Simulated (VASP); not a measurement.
The system is AlAs.

```
Al As
1.0
     0.00000    2.83892    2.83892
     2.83892    0.00000    2.83892
     2.83892    2.83892    0.00000
Al As
1 1
Direct
  0.00000 0.00000 0.00000
  0.25000 0.25000 0.25000
```

Base run:

* Program: VASP 6.6.1
* Functional: PBE
* Potentials or basis: VASP PAW PBE potentials, release 64 (Al, As)
* Cutoff: 500 eV
* k mesh: 5 × 5 × 5
* Occupations: gaussian, width 0.01 eV
* Spin: no spin polarisation

Its results: band gap on the k mesh 1.65 eV (least direct gap 1.99 eV); pressure 2.1 GPa.

**Question.** The run is repeated on the same cell with these changes: functional from PBE to PBE-based screened hybrid with 15 % exact exchange; cutoff from 500 eV to 400 eV; k mesh from 5 × 5 × 5 to 4 × 4 × 4. What comes out?

**Answer.** Band gap on the k mesh 2.02 eV (least direct gap 2.71 eV); pressure 0.9 GPa.

Several settings changed at once.

Caveats: some runs use coarse meshes; an odd mesh through Γ misses points on the zone boundary, where band edges can lie (at least some runs); the PAW data sets were made with another functional, which shifts forces and pressure a little (at least some runs).

Of two timed runs behind this (inputs of 2 atoms), the shorter took 4.8 s of wall time and the longer 64 s, on one MPI rank of AMD EPYC 7R13 (Zen 3). Of these: PBE single point, 4.8 s. Launch command: `mpirun -np 1 vasp_std > vasp.out`. The hosts were shared with other jobs, which can slow a run.
